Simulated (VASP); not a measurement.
# Fe (P6_3/mmc) in VASP: relaxation of cell and atoms with PBE

Aim: the relaxation of cell and atoms of Fe with PBE.

All numbers are computed with VASP 6.6.1; they aren't measurements. Logs are shortened: lines on timing, memory, paths and dates and some standing lists are left out, and cuts for length are marked.

### Step 1. The cell of the first run

It takes space group P6_3/mmc (No. 194, hexagonal). Conventional cell: a = 2.462 Å, b = 2.462 Å, c = 3.884 Å, α = 90.00°, β = 90.00°, γ = 120.00°. Within 3.2 Å of Fe (site symmetry -6m2) lie 12 Fe at 2.41 to 2.46 Å.

This isn't the form of Fe at room conditions, which is bcc.

### Step 2. Relaxation of cell and atoms, PBE

Contents of INCAR:

```
PREC = Accurate
ENCUT = 600
EDIFF = 1E-7
ISMEAR = 0
SIGMA = 0.1
LREAL = False
LASPH = True
NELM = 120
ALGO = Normal
ISIF = 3
LWAVE = False
LCHARG = False
GGA = PE
IBRION = 2
NSW = 100
EDIFFG = -0.01
GGA_COMPAT = False
NELMIN = 4
```

Contents of KPOINTS:

```
regular mesh
0
Gamma
  27 27 14
```

Contents of POSCAR:

```
Fe
1.0
    2.4615054848      0.0000000000      0.0000000000
   -1.2307527424      2.1317262814      0.0000000000
    0.0000000000      0.0000000000      3.8836968631
Fe
2
Direct
    0.3333333333      0.6666666667      0.2500000000
    0.6666666667      0.3333333333      0.7500000000
```

Potentials or basis: VASP PAW PBE potentials, release 64 (Fe).

Started as:

```bash
> cat potpaw_PBE.64/Fe/POTCAR > POTCAR
> mpirun -np 1 vasp_std > vasp.out
```

OUTCAR:

```text
PREC = Accurate
   ENCUT = 600
   EDIFF = 1E-7
   ISMEAR = 0
   LREAL = False
   LASPH = True
   NELM = 120
   ISIF = 3
   GGA = PE
   IBRION = 2
   NSW = 100
   EDIFFG = -0.01
   NELMIN = 4

 ion  position               nearest neighbor table
   1  0.333  0.667  0.250-   2 2.41   2 2.41   2 2.41   2 2.41   2 2.41   2 2.41
   2  0.667  0.333  0.750-   1 2.41   1 2.41   1 2.41   1 2.41   1 2.41   1 2.41

  LATTYP: Found a hexagonal cell.
 ALAT       =     2.4615054848
 C/A-ratio  =     1.5777729877

  Lattice vectors:

 A1 = (   2.4615054848,   0.0000000000,   0.0000000000)
 A2 = (  -1.2307527424,   2.1317262814,   0.0000000000)
 A3 = (   0.0000000000,   0.0000000000,   3.8836968631)

Analysis of symmetry for initial positions (statically):
=====================================================================
 Subroutine PRICEL returns:
 Original cell was already a primitive cell.

 Routine SETGRP: Setting up the symmetry group for a
 hexagonal supercell.

 Subroutine GETGRP returns: Found 24 space group operations
 (whereof 12 operations were pure point group operations)
 out of a pool of 24 trial point group operations.

The static configuration has the point symmetry D_3d.
 The point group associated with its full space group is D_6h.

Analysis of symmetry for dynamics (positions and initial velocities):
=====================================================================
 Subroutine PRICEL returns:
 Original cell was already a primitive cell.

 Routine SETGRP: Setting up the symmetry group for a
 hexagonal supercell.

 Subroutine GETGRP returns: Found 24 space group operations
 (whereof 12 operations were pure point group operations)
 out of a pool of 24 trial point group operations.

The dynamic configuration has the point symmetry D_3d.
 The point group associated with its full space group is D_6h.

 Subroutine INISYM returns: Found 24 space group operations
 (whereof 12 operations are pure point group operations),
 and found     1 'primitive' translations

----------------------------------------------------------------------------------------

                                     Primitive cell

  volume of cell :      20.3788

  direct lattice vectors                    reciprocal lattice vectors
     2.461505485  0.000000000  0.000000000     0.406255443  0.234551689  0.000000000
    -1.230752742  2.131726281  0.000000000     0.000000000  0.469103378  0.000000000
     0.000000000  0.000000000  3.883696863     0.000000000  0.000000000  0.257486626

  length of vectors
     2.461505485  2.461505485  3.883696863     0.469103378  0.469103378  0.257486626

  position of ions in fractional coordinates (direct lattice)
     0.333333333  0.666666667  0.250000000
     0.666666667  0.333333333  0.750000000

  ion indices of the primitive-cell ions
   primitive index   ion index
                 1           1
                 2           2

----------------------------------------------------------------------------------------

 KPOINTS: regular mesh

Automatic generation of k-mesh.
 Grid dimensions read from file:
 generate k-points for:   27   27   14

 Generating k-lattice:

  Cartesian coordinates                     Fractional coordinates (reciprocal lattice)
     0.015046498  0.008687100  0.000000000     0.037037037  0.000000000  0.000000000
     0.000000000  0.017374199  0.000000000     0.000000000  0.037037037  0.000000000
     0.000000000  0.000000000  0.018391902     0.000000000  0.000000000  0.071428571

  Length of vectors
     0.017374199  0.017374199  0.018391902

  Shift w.r.t. Gamma in fractional coordinates (k-lattice)
     0.000000000  0.000000000  0.000000000

 Subroutine IBZKPT returns following result:
 ===========================================

 Found    600 irreducible k-points:

 Following reciprocal coordinates:
            Coordinates               Weight
  0.000000  0.000000  0.000000      1.000000
  0.037037  0.000000  0.000000      6.000000
  0.074074  0.000000  0.000000      6.000000
  0.111111  0.000000  0.000000      6.000000
  0.148148  0.000000  0.000000      6.000000
  0.185185 -0.000000  0.000000      6.000000
[... 16 lines left out ...]
  0.333333  0.037037  0.000000     12.000000
  0.370370  0.037037  0.000000     12.000000
 [... further k-points ...]
   k-points           NKPTS =    600   k-points in BZ     NKDIM =    600   number of bands    NBANDS=     12
   number of dos      NEDOS =    301   number of ions     NIONS =      2
   total plane-waves  NPLWV =  12800
   dimension x,y,z NGX =    20 NGY =   20 NGZ =   32
   dimension x,y,z NGXF=    40 NGYF=   40 NGZF=   64
   ions per type =               2
   NGX,Y,Z   is equivalent  to a cutoff of  13.51, 13.51, 13.70 a.u.
   NGXF,Y,Z  is equivalent  to a cutoff of  27.02, 27.02, 27.40 a.u.
 SYSTEM =  unknown system
   PREC   = accura    normal or accurate (medium, high low for compatibility)
   ISTART =      0    job   : 0-new  1-cont  2-samecut
   ICHARG =      2    charge: 1-file 2-atom 10-const
   ISPIN  =      1    spin polarized calculation?
   LNONCOLLINEAR =      F non collinear calculations
   LSORBIT =      F    spin-orbit coupling
   LASPH  =      T    aspherical Exc in radial PAW
   ENCUT  =  600.0 eV  44.10 Ry    6.64 a.u.   4.92  4.92  7.76*2*pi/ulx,y,z
   NELM   =    120;   NELMIN=  4; NELMDL= -5     # of ELM steps
   EDIFF  = 0.1E-06   stopping-criterion for ELM
   LREAL  =      F    real-space projection
   EDIFFG = -.1E-01   stopping-criterion for IOM
   NSW    =    100    number of steps for IOM
   IBRION =      2    ionic relax: 0-MD 1-quasi-New 2-CG
   NFREE  =      1    steps in history (QN), initial steepest desc. (CG)
   ISIF   =      3    stress and relaxation
   ISYM   =      2    0-nonsym 1-usesym 2-fastsym
   POTIM  = 0.5000    time-step for ionic-motion
   TEBEG  =    0.0;   TEEND  =   0.0 temperature during run
   PSTRESS=    0.0 pullay stress
   NELECT =      16.0000    total number of electrons
   NUPDOWN=      -1.0000    fix difference up-down
   EMIN   =  10.00;   EMAX   =-10.00  energy-range for DOS
   EFERMI =   0.00;   METHOD = LEGACY
   ISMEAR =     0;   SIGMA  =   0.10  broadening in eV -4-tet -1-fermi 0-gaus
   EFERMI_NEDOS =   21; number of points for ismear=-14 and -15
   IALGO  =     38    algorithm
   IMIX   =      4    mixing-type and parameters
     AMIX     =   0.40;   BMIX     =  1.00
     AMIX_MAG =   1.60;   BMIX_MAG =  1.00
  volume/ion in A,a.u.               =      10.19        68.76
  Fermi-wavevector in a.u.,A,eV,Ry     =   1.510274  2.854003 31.033888  2.280926
  Thomas-Fermi vector in A             =   2.620485
   LORBIT       =      0    0 simple, 1 ext, 2 COOP (PROOUT), +10 PAW based schemes
   GGA     = PE    functional components
   LHFCALC =     F    Hartree Fock is set to
   AEXX    =    0.0000 exact exchange contribution
   IVDW    =     0    specifies the selected vdW correction
   LEPSILON=     F    determine dielectric tensor
   LRPA    =     F    only Hartree local field effects (RPA)
 conjugate gradient relaxation of ions
 non-spin polarized calculation
 Gauss-broadening in eV      SIGMA  =   0.10
  energy-cutoff  :      600.00
  volume of cell :       20.38
 maximum number of plane-waves:       699
 NGX is ok and might be reduce to    20
   NGX =  9   NGY =  9   NGZ = 15

--------------------------------------- Ionic step        1  -------------------------------------------

 number of electron      15.9999994 magnetization

 Free energy of the ion-electron system (eV)
  ---------------------------------------------------
  ext. energy  EPLUGINS =         0.00000000
  ---------------------------------------------------
  free energy    TOTEN  =       -16.31286359 eV

  energy without entropy =      -16.29957778  energy(sigma->0) =      -16.30622069

------------------------ aborting loop because EDIFF is reached ----------------------------------------

  FORCE on cell =-STRESS in cart. coord.  units (eV):
  Direction    XX          YY          ZZ          XY          YZ          ZX
  --------------------------------------------------------------------------------------
  -------------------------------------------------------------------------------------
  Total       -0.0854404     -0.0854404     -0.0064428     -0.0000000      0.0000000      0.0000000
  in kB       -6.7173256     -6.7173256     -0.5065340     -0.0000000      0.0000000      0.0000000
  external PRESSURE =      -4.6470618 kB  Pullay stress =       0.0000000 kB
[... 129 lines left out ...]
  energy  without entropy=      -16.2996802105  energy(sigma->0) =      -16.30631489

--------------------------------------- Ionic step        5  -------------------------------------------

 number of electron      15.9999994 magnetization

 Free energy of the ion-electron system (eV)
  ---------------------------------------------------
  ext. energy  EPLUGINS =         0.00000000
  ---------------------------------------------------
  free energy    TOTEN  =       -16.31295616 eV

  energy without entropy =      -16.29966092  energy(sigma->0) =      -16.30630854

 E-fermi :   6.9235     XC(G=0): -13.8017

 val. band max:        6.9233277348   @ k =   0.2963   0.2963   0.2857
 cond. band min:       6.9240886121   @ k =   0.4444   0.0370   0.5000
 fundamental gap:      0.0007608773
 Fermi energy:         6.9235220505

 k-point     1 :       0.0000    0.0000    0.0000
  band No.  band energies     occupation
      1      -1.9995      2.00000
      2       1.9851      2.00000
      3       5.2686      2.00000
      4       5.2686      2.00000
      5       5.3997      2.00000
      6       5.7349      2.00000
      7       5.7349      2.00000
      8       6.0751      2.00000
      9       6.0751      2.00000
     10       7.4711      0.00000
     11       7.6328      0.00000
     12       7.6328      0.00000
[... 331 lines left out ...]
 k-point    24 :       0.3704    0.0370    0.0000
  band No.  band energies     occupation
      1       1.9531      2.00000
      2       2.6956      2.00000
      3       3.0105      2.00000
      4       4.4672      2.00000
      5       5.0535      2.00000
      6       5.4909      2.00000
      7       5.6806      2.00000
      8       7.4456      0.00000
      9       7.5546      0.00000
     10       7.9682      0.00000
     11       8.1596      0.00000
     12      14.2574      0.00000

 [... further k-points ...]

------------------------ aborting loop because EDIFF is reached ----------------------------------------

  FORCE on cell =-STRESS in cart. coord.  units (eV):
  Direction    XX          YY          ZZ          XY          YZ          ZX
  --------------------------------------------------------------------------------------
  -------------------------------------------------------------------------------------
  Total        0.0011192      0.0011192     -0.0121889     -0.0000000      0.0000000     -0.0000000
  in kB        0.0881286      0.0881286     -0.9597982     -0.0000000      0.0000000     -0.0000000
  external PRESSURE =      -0.2611804 kB  Pullay stress =       0.0000000 kB
[... 17 lines left out ...]
  FREE ENERGIE OF THE ION-ELECTRON SYSTEM (eV)
  ---------------------------------------------------
  free  energy   TOTEN  =       -16.3129561595 eV

  energy  without entropy=      -16.2996609195  energy(sigma->0) =      -16.30630854

 reached required accuracy - stopping structural energy minimisation
```

It took 5.6 min on 1 thread of Oxide Virtual Turin-like, shared host; peak memory 0.25 GiB.

What came out:

```yaml
Free_energy: -16.3130 eV
Relaxed_volume: 10.17 Å³/atom
Relaxed_cell: a = 2.459 Å, b = 2.459 Å, c = 3.886 Å, α = 90.00°, β = 90.00°, γ = 120.00°
Space_group_after_relaxing_to_0.1_Å: P6_3/mmc (No. 194)
Energy_gained_by_relaxing: 0.0 meV/atom
Ionic_steps: 5
Pressure_after_relaxing: 0.0 GPa
Band_gap_on_the_k_mesh: zero (bands 8 and 9 overlap by 1.91 eV)
```

Final structure:
```
Fe
1.0
     2.45879    0.00000    0.00000
    -1.22939    2.12937    0.00000
     0.00000    0.00000    3.88618
Fe
2
Direct
  0.33333 0.66667 0.25000
  0.66667 0.33333 0.75000
```

Caveat: the run has no spin polarisation. Spin polarisation is off, so any magnetic state and its effect on volume and gap are missing.
